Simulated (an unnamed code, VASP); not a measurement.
**Two plane-wave programs on GePt**

```
Ge Pt
1.0
    -5.82734    3.75235    0.00000
     5.82734    3.75235    0.00000
     0.00000   -3.75235   -6.17576
Ge Pt
8 8
Direct
  0.67418 0.48753 0.41171
  0.17418 0.98753 0.41171
  0.82582 0.01247 0.58829
  0.32582 0.51247 0.58829
  0.73753 0.42418 0.91171
  0.23753 0.92418 0.91171
  0.76247 0.07582 0.08829
  0.26247 0.57582 0.08829
  0.27784 0.27968 0.80752
  0.77784 0.77968 0.80752
  0.22216 0.22032 0.19248
  0.72216 0.72032 0.19248
  0.52968 0.02784 0.30752
  0.02968 0.52784 0.30752
  0.97032 0.47216 0.69248
  0.47032 0.97216 0.69248
```

Alike in both runs: functional PBE; k mesh 6 × 6 × 6; occupations gaussian, width 0.1 eV; no spin polarisation.

The unnamed code relaxed the structure, and its values are those at the end. VASP's run is a single point on that final structure, the one shown.

```csv
,VASP,unnamed code
version,VASP 6.6.1,unnamed code
potentials or method,"VASP PAW PBE potentials, release 64 (Ge_d, Pt)","scalar-relativistic, plane waves, PAW"
plane-wave cutoff (eV),500,420
valence electrons in the cell,192,256
```

```csv
,VASP,unnamed code,unnamed code less VASP
gap on the k mesh at the Fermi level (eV),none,none,-
pressure (GPa),-0.1,0.0,+0.06
rms of the force components (eV/Å),0.003,0.003,+0.0006
```

A gap of «none» marks a metal or a gap that the smearing closes. VASP's potentials hold 192 valence electrons a cell and the unnamed code's 256, so a difference there can come from the potentials and not from the codes.

Spin-orbit coupling is off throughout.

Run times:

- unnamed code: 119 s of wall time on 2 threads of an Intel Xeon 6975P-C (Granite Rapids), started by `dft run input.yaml --threads 2 --pin off --max-ram 5120MiB --backend cpu --events-out ev --progress --plain --runs-dir out`.

Each run was timed once on a shared host, so it is rough. The unnamed code's time covers its whole relaxation, of 4 steps. The unnamed code was a development build. These times show the scale of the cost.
